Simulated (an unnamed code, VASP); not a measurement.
One calculation of LaO2F2, two programs

```
La O F
1.0
     5.84119    0.00000    0.00000
     0.00000    5.84119    0.00000
     0.00000    0.00000    3.77297
La O F
2 4 4
Cartesian
  0.0000 0.0000 0.0000
  2.9206 2.9206 0.0000
  2.4598 5.3804 0.0000
  0.4608 2.4598 0.0000
  3.3814 0.4608 0.0000
  5.3804 3.3814 0.0000
  1.3357 4.2563 1.8865
  1.5849 1.3357 1.8865
  4.5055 1.5849 1.8865
  4.2563 4.5055 1.8865
```

Change from the starting cell: species swapped into the MgSc2Ga2 type (P4/mbm, No. 127).

Alike in both runs: functional PBE; k mesh 4 × 4 × 6; occupations gaussian, width 0.1 eV; no spin polarisation.

The unnamed code relaxed the structure, and its values are those at the end. VASP's run is a single point on that final structure, the one shown.

```csv
,VASP,unnamed code
version,VASP 6.6.1,unnamed code
potentials or method,"VASP PAW PBE potentials, release 64 (La, O, F)","scalar-relativistic, plane waves, PAW"
plane-wave cutoff (eV),520,420
valence electrons in the cell,74,74
```

The unnamed code gave:

| Quantity | Value |
| --- | --- |
| gap on the k mesh at the Fermi level (eV) | none |
| pressure (GPa) | 0.0 |
| rms of the force components (eV/Å) | 0.003 |

**Question.** Estimate VASP's values.

**Answer.** gap on the k mesh at the Fermi level (eV): none; pressure (GPa): 0.0; rms of the force components (eV/Å): 0.190.

A gap of «none» marks a metal or a gap that the smearing closes. One of these differences is far larger than is usual between the two programs; its cause wasn't traced. The functional is the same, so the differences come from potentials, cutoffs and numerics.

Spin-orbit coupling is off throughout.

Time and hardware:

- unnamed code: 179 s of wall time on 1 thread of an AMD EPYC 7R43 (Zen 3), started by `dft run input.yaml --threads 1 --pin off --max-ram 2560MiB --backend cpu --events-out ev --progress --plain --runs-dir out`.

Each time is that of a single run on a shared host, so it is rough. The unnamed code's time covers its whole relaxation, of 13 steps. The unnamed code was a development build. These times show the scale of the cost.
